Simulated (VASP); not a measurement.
## MnS: single point with RPBE

MnS:

```
Mn S
1.0
     0.00000    2.58702    2.58702
     2.58702    0.00000    2.58702
     2.58702    2.58702    0.00000
Mn S
1 1
Direct
  0.00000 0.00000 0.00000
  0.50000 0.50000 0.50000
```

```
Program             : VASP 6.6.1
Task                : single point
Functional          : RPBE
Potentials or basis : VASP PAW PBE potentials, release 64 (Mn_pv, S)
Cutoff              : 520 eV
k mesh              : 9 × 9 × 9
Occupations         : fermi-dirac, width 0.05 eV
Spin                : collinear spin, ferromagnetic start
Starting moments    : [4.0, 0.0] μB
```

```
Pressure                                              : 1.7 GPa
Net moment                                            : 4.72 μB per cell
Site moments                                          : Mn +4.27; S +0.10 μB
Valence electrons inside the program's atomic spheres : Mn 11.31; S 3.75
```

Levels at points of the mesh, in eV from the Fermi level:
Spin up:
```
           k point  band 9  band 10  band 11  band 12  band 13  band 14  band 15  band 16
(0.00, 0.00, 0.00)   -3.37    -1.93    -1.93    -1.93     1.91     8.58     8.58     8.58
```
Spin down:
| k point | band 3 | band 4 | band 5 | band 6 | band 7 | band 8 | band 9 | band 10 | band 11 | band 12 |
| --- | --- | --- | --- | --- | --- | --- | --- | --- | --- | --- |
| (0.00, 0.00, 0.00) | -46.23 | -14.44 | -1.71 | -1.71 | -1.71 | 0.35 | 0.35 | 0.35 | 0.38 | 0.38 |

Run time: 100 s on 1 thread of Oxide Virtual Turin-like Processor, with other jobs on the host, peak memory 0.16 GiB.

Caveat: the PAW data sets were made with another functional, which shifts forces and pressure a little; a cell with one magnetic atom can't hold antiferromagnetic order, which such compounds often take; semilocal functionals often make such compounds metallic where correlation or magnetic order opens a gap, which also shifts bond lengths. With open d or f shells a metallic result of RPBE can be an artefact of self-interaction; +U or a hybrid may open a gap.
